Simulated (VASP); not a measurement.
Here is a VASP 6.6.1 calculation.

Contents of INCAR:

```
SYSTEM = TlS
PREC = Accurate ; ENCUT = 520
EDIFF = 1E-6 ; ISMEAR = 1
SIGMA = 0.1 ; LREAL = .FALSE.
LASPH = .TRUE. ; NELM = 100
ALGO = Normal ; ISIF = 2
LWAVE = .FALSE. ; LCHARG = .TRUE.
GGA = CA ; LELF = .TRUE.
LVHAR = .TRUE. ; NBANDS = 16
```

The input KPOINTS:

```
Automatic mesh
0
G
  8 8 8
  0 0 0
```

POSCAR

```
TlS
1.0
    3.2662519962      0.0000000000      0.0000000000
    0.0000000000      3.2662519962      0.0000000000
    0.0000000000      0.0000000000      3.2662519962
Tl S
1 1
Direct
    0.5000000000      0.5000000000      0.5000000000
    0.0000000000      0.0000000000      0.0000000000
```

Potentials or basis: VASP PAW LDA potentials, release 64 (Tl_d, S).

Launch:

```sh
$ cat potpaw_LDA.64/Tl_d/POTCAR potpaw_LDA.64/S/POTCAR > POTCAR
$ mpirun -np 1 vasp_std > vasp.out
```

(1) Predict the band gap on the k mesh.

(2) Estimate the pressure.

Answers

(1) zero (an odd number of electrons rules out a gap without spin polarisation).

(2) 20.2 GPa.

Caveat: the cell stands under pressure; spin-orbit coupling is left out, which moves the levels of the heavy elements; an odd number of electrons without spin polarisation forces a metal; a magnetic or distorted state may lie lower.

The LDA single point behind this (2 atoms in its input) took 7.1 s (wall time) on one MPI rank of Intel Xeon 8481C. The host was shared with other jobs.
